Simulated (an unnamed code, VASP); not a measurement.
Two plane-wave programs on TaCu14

```
CELL_PARAMETERS angstrom
-3.63035 3.63035 3.63035
3.63035 -3.63035 3.63035
3.63035 3.63035 -3.63035
ATOMIC_POSITIONS crystal
Ta 0.02255 0.04330 0.02267
Cu 0.98849 0.25181 0.73420
Cu 0.01352 0.49275 0.48115
Cu 0.99506 0.74479 0.24540
Cu 0.24819 0.99142 0.74514
Cu 0.26512 0.25182 0.51966
Cu 0.24528 0.74480 0.99518
Cu 0.49020 0.97862 0.49032
Cu 0.51953 0.25182 0.26524
Cu 0.48103 0.49275 0.01364
Cu 0.50133 0.74480 0.75166
Cu 0.74502 0.99143 0.24833
Cu 0.73407 0.25180 0.98860
Cu 0.75687 0.51193 0.75697
Cu 0.75153 0.74481 0.50144
```

Alike in both runs: task single point; functional LDA; k mesh 4 × 4 × 4; occupations methfessel-paxton of order 1, width 0.1 eV; no spin polarisation.

|  | VASP | unnamed code |
| --- | --- | --- |
| version | VASP 6.6.1 | unnamed code |
| potentials or method | VASP PAW LDA potentials, release 64 (Ta_pv, Cu), cutoff 520 eV | plane-wave PAW DFT |
| valence electrons in the cell | 165 | 279 |

```tsv
	VASP	unnamed code	unnamed code less VASP
rms of the force components (eV/Å)	0.051	0.054	+0.0033
```

The unnamed code warns that its potentials were made for another functional, while VASP's fit it. LDA's correlation is that of Perdew and Zunger in VASP and of Perdew and Wang (1992) in the unnamed code. Atom by atom the forces differ by 0.007 eV/Å (rms over components). VASP's potentials hold 165 valence electrons a cell and the unnamed code's 279, so a difference there can come from the potentials and not from the codes. The unnamed code's warnings: near symmetry operation missed by atoms.

Spin-orbit coupling is off throughout.

Run times:

- unnamed code: 35 s of wall time on 8 threads of an Arm Neoverse V2, started by `dft run input.yaml --threads 8 --pin off --max-ram 18841MiB --backend cpu --events-out ev --progress --plain --runs-dir out`.

Each run was timed once on a shared host, so it is rough. A time includes anything else that the run computed. The unnamed code was a development build.
